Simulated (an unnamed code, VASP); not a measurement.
BP in VASP and in the unnamed code

```
B P
1.0
     3.21445    0.00000    0.00000
    -1.60723    2.78380    0.00000
     0.00000    0.00000   28.00000
B P
1 1
Direct
  0.33333 0.66667 0.50000
  0.66667 0.33333 0.50000
```

Alike in both runs: functional PBE; k mesh 9 × 9 × 1; occupations gaussian, width 0.1 eV; no spin polarisation.

The unnamed code relaxed the structure, and its values are those at the end. VASP's run is a single point on that final structure, the one shown.

|  | VASP | unnamed code |
| --- | --- | --- |
| version | VASP 6.6.1 | unnamed code |
| potentials or method | VASP PAW PBE potentials, release 64 (B, P), cutoff 420 eV | scalar-relativistic, plane waves, PAW |
| valence electrons in the cell | 8 | 8 |

```tsv
	VASP	unnamed code	unnamed code less VASP
gap on the k mesh at the Fermi level (eV)	0.91	0.90	-0.011
least direct gap on the mesh (eV)	0.91	0.90	-0.011
```

Time and hardware:

- unnamed code: 17 s of wall time on 1 thread of an AMD EPYC 7R43 (Zen 3), started by `dft run input.yaml --threads 1 --pin off --max-ram 3072MiB --backend cpu --events-out ev --progress --plain --runs-dir out`.

Each run was timed once on a shared host, so it is rough. The unnamed code's time covers its whole relaxation, of 6 steps. The unnamed code was a development build. These times show the scale of the cost.
